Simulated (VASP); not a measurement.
A run of VASP 6.6.1:

File POSCAR:

```
SnTe
1.0
    0.0000000000      3.2058977831      3.2058977831
    3.2058977831      0.0000000000      3.2058977831
    3.2058977831      3.2058977831      0.0000000000
Sn Te
1 1
Direct
    0.0000000000      0.0000000000      0.0000000000
    0.5000000000      0.5000000000      0.5000000000
```

INCAR.step1

```
SYSTEM = SnTe
PREC     = Accurate       ! precision mode
ENCUT    = 550            ! plane-wave cutoff, eV
ISMEAR   = 0              ! smearing method
SIGMA    = 0.01           ! smearing width, eV
LREAL    = .False.        ! projectors in reciprocal space
LASPH    = .True.         ! aspherical terms in the spheres
NELM     = 120            ! most SCF steps
NBANDS   = 17             ! bands
GGA      = PE             ! functional
ALGO     = Normal         ! electronic algorithm
EDIFF    = 1E-5           ! SCF threshold, eV
LWAVE    = .True.         ! write WAVECAR
LCHARG   = .False.        ! write CHGCAR
GGA_COMPAT= .False.
```

The input INCAR.step2:

```
SYSTEM = SnTe
PREC     = Accurate       ! precision mode
ENCUT    = 550            ! plane-wave cutoff, eV
EDIFF    = 1E-6           ! SCF threshold, eV
ISMEAR   = 0              ! smearing method
SIGMA    = 0.01           ! smearing width, eV
LREAL    = .False.        ! projectors in reciprocal space
LASPH    = .True.         ! aspherical terms in the spheres
NELM     = 120            ! most SCF steps
ALGO     = Normal         ! electronic algorithm
ISIF     = 2              ! what is computed and relaxed
LWAVE    = .False.        ! write WAVECAR
LCHARG   = .False.        ! write CHGCAR
METAGGA  = R2SCAN         ! meta-GGA
LMIXTAU  = .True.       
NBANDS   = 17             ! bands
ISTART   = 1            
GGA_COMPAT= .False.
```

Contents of KPOINTS:

```
Automatic mesh
0
Gamma
  6 6 6
  0 0 0
```

Potentials or basis: VASP PAW PBE potentials, release 64 (Sn_d, Te).

Launch:

```sh
$ cat potpaw_PBE.64/Sn_d/POTCAR potpaw_PBE.64/Te/POTCAR > POTCAR
$ cp INCAR.step1 INCAR
$ mpirun -np 1 vasp_std > vasp.out
$ cp INCAR.step2 INCAR
$ mpirun -np 1 vasp_std > vasp.out
```

Hardware: 1 thread of AMD EPYC (Zen 3), on a shared host.

Q: Estimate the wall time of this run.

A: Run time: 80 s on 1 thread of AMD EPYC (Zen 3), with other jobs on the host, peak memory 0.19 GiB. Counts: k points 16.
